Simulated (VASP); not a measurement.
# SiO2: single point with PBE+D3(BJ)

The system is SiO2.

```
Si O
1.0
     4.17518    0.00000    0.00000
     0.00000    4.17518    0.00000
     0.00000    0.00000    2.67279
Si O
2 4
Direct
  0.00000 0.00000 0.00000
  0.50000 0.50000 0.50000
  0.30543 0.30543 0.00000
  0.19457 0.80543 0.50000
  0.69457 0.69457 0.00000
  0.80543 0.19457 0.50000
```

| Property | Result |
| --- | --- |
| Program | VASP 6.6.1 |
| Task | single point |
| Functional | PBE |
| Dispersion | D3(BJ) |
| Potentials or basis | VASP PAW PBE potentials, release 64 (Si, O) |
| Cutoff | 600 eV |
| k mesh | 6 × 6 × 8 |
| Occupations | gaussian, width 0.05 eV |
| Spin | no spin polarisation |

| Item | Value |
| --- | --- |
| Pressure | 4.9 GPa |
| Largest force | 0.014 eV/Å |
| Band gap on the k mesh | 5.56 eV |
| Dispersion energy per atom | -0.240 eV |

Forces in eV/Å, atoms in the order of the input:
```
Si   0.000  0.000  0.000
Si   0.000  0.000  0.000
O   -0.010 -0.010  0.000
O    0.010 -0.010  0.000
O    0.010  0.010  0.000
O   -0.010  0.010  0.000
```

Stress tensor (GPa, compression positive):
```
4.63 0.00 0.00
0.00 4.63 0.00
0.00 0.00 5.33
```

Levels at points of the mesh, in eV from the valence-band top:
| k point | band 13 | band 14 | band 15 | band 16 | band 17 | band 18 | band 19 | band 20 |
| --- | --- | --- | --- | --- | --- | --- | --- | --- |
| (0.00, 0.00, 0.00) | -2.51 | -0.88 | -0.88 | 0.00 | 5.56 | 6.67 | 8.45 | 8.45 |
| (0.50, 0.00, 0.00) | -2.69 | -2.69 | -1.06 | -1.06 | 7.71 | 7.71 | 9.04 | 9.04 |
| (0.50, 0.50, 0.00) | -2.70 | -2.70 | -2.28 | -2.28 | 7.41 | 7.41 | 10.04 | 10.04 |
| (0.00, 0.00, 0.50) | -3.09 | -3.09 | -2.67 | -2.67 | 9.08 | 9.08 | 12.62 | 12.62 |
| (0.50, 0.00, 0.50) | -2.28 | -2.28 | -1.76 | -1.76 | 8.76 | 8.76 | 9.88 | 9.88 |
| (0.50, 0.50, 0.50) | -1.74 | -1.74 | -1.56 | -1.56 | 7.14 | 7.14 | 11.06 | 11.06 |

Wall time 55 s on 1 thread of Intel Xeon 8481C (shared host), peak memory 0.22 GiB.

Caveat: three body term missing; the cell stands under pressure. A k mesh can miss the band edges.
